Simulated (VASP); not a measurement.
# CoH4 (P4/mmm) in VASP: a series of runs, part 2 of 2

VASP 6.6.1. The steps go on from the part before.

## (3) Relaxation of cell and atoms, PBE

This run uses another cell than the first one, of 10.87 Å³/atom.

File INCAR:

```
SYSTEM = CoH4
ALGO = Normal
EDIFF = 1E-7
EDIFFG = -0.01
ENCUT = 600
GGA = PE
IBRION = 2
ISIF = 3
ISMEAR = 0
LASPH = .TRUE.
LCHARG = .FALSE.
LREAL = .FALSE.
LWAVE = .FALSE.
NELM = 100
NSW = 100
PREC = Accurate
SIGMA = 0.1
```

File KPOINTS:

```
k-points
0
G
  6 6 14
  0 0 0
```

File POSCAR:

```
CoH4
1.0
    4.8903074445      0.0000000000      0.0000000000
    0.0000000000      4.8903074445      0.0000000000
    0.0000000000      0.0000000000      2.2732426309
Co H
1 4
Direct
    0.5000000000      0.5000000000      0.5000000000
    0.6693896137      0.6693896137      0.0000000000
    0.3306103863      0.3306103863      0.0000000000
    0.3306103863      0.6693896137      0.0000000000
    0.6693896137      0.3306103863      0.0000000000
```

Potentials or basis: VASP PAW PBE potentials, release 64 (Co, H).

Launch:

```sh
cat potpaw_PBE.64/Co/POTCAR potpaw_PBE.64/H/POTCAR > POTCAR
mpirun -np 1 vasp_std > vasp.out
```

OUTCAR:

```text
SYSTEM = CoH4
   EDIFF = 1E-7
   EDIFFG = -0.01
   ENCUT = 600
   GGA = PE
   IBRION = 2
   ISIF = 3
   ISMEAR = 0
   LASPH = .TRUE.
   LREAL = .FALSE.
   NELM = 100
   NSW = 100
   PREC = Accurate

 ion  position               nearest neighbor table
   1  0.500  0.500  0.500-   2 1.63   3 1.63   4 1.63   5 1.63   2 1.63   3 1.63   4 1.63   5 1.63

   2  0.669  0.669  0.000-   1 1.63   1 1.63
[... 569 lines left out ...]
  Direction    XX          YY          ZZ          XY          YZ          ZX
  --------------------------------------------------------------------------------------
  -------------------------------------------------------------------------------------
  Total       -0.0033850     -0.0033850      0.0055541      0.0000000     -0.0000000      0.0000000
  in kB       -0.0998428     -0.0998428      0.1638234      0.0000000     -0.0000000      0.0000000
  external PRESSURE =      -0.0119540 kB  Pullay stress =       0.0000000 kB

 VOLUME and BASIS-vectors are now :
 -----------------------------------------------------------------------------
  energy-cutoff  :      600.00
  volume of cell :       54.32
      direct lattice vectors                 reciprocal lattice vectors
     4.889464473  0.000000000  0.000000000     0.204521376  0.000000000  0.000000000
     0.000000000  4.889464473  0.000000000     0.000000000  0.204521376 -0.000000000
     0.000000000  0.000000000  2.272093936     0.000000000 -0.000000000  0.440122648

 POSITION                                       TOTAL-FORCE (eV/Angst)
 -----------------------------------------------------------------------------------
      2.44473      2.44473      1.13605        -0.000000     -0.000000      0.000000
      3.27278      3.27278      2.27209         0.001695      0.001695      0.000000
      1.61669      1.61669      0.00000        -0.001695     -0.001695     -0.000000
      1.61669      3.27278      0.00000        -0.001695      0.001695      0.000000
      3.27278      1.61669      2.27209         0.001695     -0.001695     -0.000000
 -----------------------------------------------------------------------------------
    total drift:                               -0.000000     -0.000000     -0.000000

  FREE ENERGIE OF THE ION-ELECTRON SYSTEM (eV)
  ---------------------------------------------------
  free  energy   TOTEN  =       -19.1442427740 eV

  energy  without entropy=      -19.1377981979  energy(sigma->0) =      -19.14102049

 reached required accuracy - stopping structural energy minimisation
```

CONTCAR:

```text
CoH4
   1.00000000000000
     4.8894644729597978    0.0000000000000000    0.0000000000000000
     0.0000000000000000    4.8894644729597978    0.0000000000000000
     0.0000000000000000    0.0000000000000000    2.2720939356163941
  Co              H
     1     4
Direct
     0.5000000000000000    0.5000000000000000    0.5000000000000000
     0.6693531322113971    0.6693531322113971    1.0000000000000000
     0.3306468677886029    0.3306468677886029    0.0000000000000000
     0.3306468677886029    0.6693531322113971    0.0000000000000000
     0.6693531322113971    0.3306468677886029    1.0000000000000000

  0.00000000E+00  0.00000000E+00  0.00000000E+00
  0.00000000E+00  0.00000000E+00  0.00000000E+00
  0.00000000E+00  0.00000000E+00  0.00000000E+00
  0.00000000E+00  0.00000000E+00  0.00000000E+00
  0.00000000E+00  0.00000000E+00  0.00000000E+00
```

Run time: 86 s. Hardware: 1 thread of Intel Xeon 8259CL, shared host; peak memory 0.22 GiB.

What came out:

```
Free energy                           : -19.1442 eV
Relaxed volume                        : 10.86 Å³/atom
Relaxed cell                          : a = 4.889 Å, b = 4.889 Å, c = 2.272 Å, α = 90.00°, β = 90.00°, γ = 90.00°
Space group after relaxing (to 0.1 Å) : P4/mmm (No. 123)
Energy gained by relaxing             : 0.0 meV/atom
Ionic steps                           : 2
Pressure after relaxing               : 0.0 GPa
Band gap on the k mesh                : zero (an odd number of electrons rules out a gap without spin polarisation)
```

Forces on the atoms (eV/Å):
```
Co   0.000  0.000  0.000
H    0.002  0.002  0.000
H   -0.002 -0.002  0.000
H   -0.002  0.002  0.000
H    0.002 -0.002  0.000
```

Final structure:
```
CELL_PARAMETERS angstrom
4.88946 0.00000 0.00000
0.00000 4.88946 0.00000
0.00000 0.00000 2.27209
ATOMIC_POSITIONS crystal
Co 0.50000 0.50000 0.50000
H 0.66935 0.66935 0.00000
H 0.33065 0.33065 0.00000
H 0.33065 0.66935 0.00000
H 0.66935 0.33065 0.00000
```

Levels at points of the mesh, in eV from the Fermi level:
```tsv
k point	band 4	band 5	band 6	band 7	band 8	band 9
(0.00, 0.00, 0.00)	-3.25	-3.00	-1.43	-0.46	-0.46	4.73
(0.50, 0.00, 0.00)	-3.37	-2.84	-1.31	-0.46	-0.46	4.34
(0.50, 0.50, 0.00)	-3.54	-2.67	-1.22	-0.46	-0.46	2.96
(0.00, 0.00, 0.50)	-0.85	-0.55	-0.53	4.25	5.07	5.07
(0.50, 0.00, 0.50)	-0.86	-0.54	-0.44	3.94	4.38	5.27
(0.50, 0.50, 0.50)	-0.87	-0.51	-0.40	3.51	4.67	4.67
```

Caveat: the run has no spin polarisation.
